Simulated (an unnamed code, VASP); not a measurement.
# ZnS in VASP and in the unnamed code

Contents of POSCAR:

```
ZnS
1.0
    0.0000000000      2.4503250000      2.4503250000
    2.4503250000      0.0000000000      2.4503250000
    2.4503250000      2.4503250000      0.0000000000
S Zn
1 1
Direct
    0.5000000000      0.5000000000      0.5000000000
    0.0000000000      0.0000000000      0.0000000000
```

INCAR.step1

```
SYSTEM = ZnS
PREC     = Accurate       ! precision mode
ENCUT    = 550            ! plane-wave cutoff, eV
ISMEAR   = -1             ! smearing method
SIGMA    = 0.1            ! smearing width, eV
LREAL    = .FALSE.        ! projectors in reciprocal space
LASPH    = .TRUE.         ! aspherical terms in the spheres
NELM     = 120            ! most SCF steps
NBANDS   = 16             ! bands
GGA      = PE             ! functional
ALGO     = Normal         ! electronic algorithm
EDIFF    = 1E-5           ! SCF threshold, eV
LWAVE    = .TRUE.         ! write WAVECAR
LCHARG   = .FALSE.        ! write CHGCAR
GGA_COMPAT= .FALSE.
```

The input INCAR.step2:

```
SYSTEM = ZnS
PREC     = Accurate       ! precision mode
ENCUT    = 550            ! plane-wave cutoff, eV
EDIFF    = 1E-6           ! SCF threshold, eV
ISMEAR   = -1             ! smearing method
SIGMA    = 0.1            ! smearing width, eV
LREAL    = .FALSE.        ! projectors in reciprocal space
LASPH    = .TRUE.         ! aspherical terms in the spheres
NELM     = 120            ! most SCF steps
ALGO     = Normal         ! electronic algorithm
ISIF     = 2              ! what is computed and relaxed
LWAVE    = .FALSE.        ! write WAVECAR
LCHARG   = .FALSE.        ! write CHGCAR
METAGGA  = R2SCAN         ! meta-GGA
LMIXTAU  = .TRUE.       
NBANDS   = 16             ! bands
ISTART   = 1            
GGA_COMPAT= .FALSE.
```

The input KPOINTS:

```
regular mesh
0
G
  12 12 12
  0 0 0
```

Input for the unnamed code:

```yaml
crystal:
  lattice:
    - [0.0, 2.450325, 2.450325]
    - [2.450325, 0.0, 2.450325]
    - [2.450325, 2.450325, 0.0]
  atoms:
    - { symbol: S, position: [0.5, 0.5, 0.5] }
    - { symbol: Zn, position: [0.0, 0.0, 0.0] }
  symmetry: { tolerance: 0.0003 }
kpoints:
  mp_grid: { grid: [12, 12, 12], shift: [0, 0, 0] }
  band_path:
    path:
      - [0.0, 0.0, 0.0]
      - [0.5, 0.0, 0.5]
      - [0.625, 0.25, 0.625]
      - [0.375, 0.375, 0.75]
      - [0.0, 0.0, 0.0]
      - [0.5, 0.5, 0.5]
      - [0.5, 0.25, 0.75]
      - [0.5, 0.0, 0.5]
    npoints: 8
magnetization:
  spin_polarized: false
scf:
  occupations: { method: fermi_dirac }
  lower_state_search: "off"
  max_iter: 200
hamiltonian:
  pseudopotentials: { kind: paw }
  xc: r2scan
basis:
  ecutwfc: 500
  fft_grid_basis: typed
output:
  forces: true
  stress: true
  eigenvalues: true
  bader: true
  populations: true
  elf: true
  write_potential: true
  volumetric_format: npy
  dos:
    e_range: [-12, 8]
    de: 0.05
    projected: { site_lists: { S: [S], Zn: [Zn] } }
checkpoint:
  read: saved_state
```

Alike in both runs: task single point; functional r2SCAN; k mesh 12 × 12 × 12; no spin polarisation.

|  | VASP | unnamed code |
| --- | --- | --- |
| version | VASP 6.6.1 | unnamed code |
| potentials or method | VASP PAW PBE potentials, release 64 (S, Zn), cutoff 550 eV | PAW plane waves |
| occupations | fermi-dirac, width 0.1 eV | fermi-dirac |
| valence electrons in the cell | 18 | 18 |

|  | VASP | unnamed code | unnamed code less VASP |
| --- | --- | --- | --- |
| pressure (GPa) | 11.8 | 11.8 | +0.02 |

VASP's potentials were made for PBE, not for r2SCAN.
